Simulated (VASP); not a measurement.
A run of VASP 6.6.1:

File INCAR:

```
PREC = Accurate ; ENCUT = 500
EDIFF = 1E-6 ; ISMEAR = 0
SIGMA = 0.1 ; LREAL = False
LASPH = True ; NELM = 120
ALGO = Normal ; ISIF = 2
LWAVE = False ; LCHARG = True
GGA = PE ; LELF = True
LVHAR = True ; NBANDS = 42
GGA_COMPAT = False
```

File KPOINTS:

```
Automatic mesh
0
Gamma
  4 4 2
```

File POSCAR:

```
Zn2Cd3Se
1.0
    4.1101603972      0.0000000000      0.0000000000
    0.0000000000      4.1101603972      0.0000000000
    0.0000000000      0.0000000000      7.7018298484
Zn Cd Se
2 3 1
Direct
    0.5000000000      0.0000000000      0.7210686525
    0.0000000000      0.5000000000      0.2789313475
    0.5000000000      0.0000000000      0.3669379177
    0.0000000000      0.5000000000      0.6330620823
    0.0000000000      0.0000000000      0.0000000000
    0.5000000000      0.5000000000      0.0000000000
```

Potentials or basis: VASP PAW PBE potentials, release 64 (Zn, Cd, Se).

Command:

```sh
$ cat potpaw_PBE.64/Zn/POTCAR potpaw_PBE.64/Cd/POTCAR potpaw_PBE.64/Se/POTCAR > POTCAR
$ mpirun -np 1 vasp_std > vasp.out
```

Hardware: 1 thread of Intel Xeon 8481C (shared host).

Question: How long does it take, and how much memory?

Answer: It took 94 s on 1 thread of Intel Xeon 8481C, on a shared host, peak memory 0.24 GiB. Counts: scf iterations 13, k points 12.
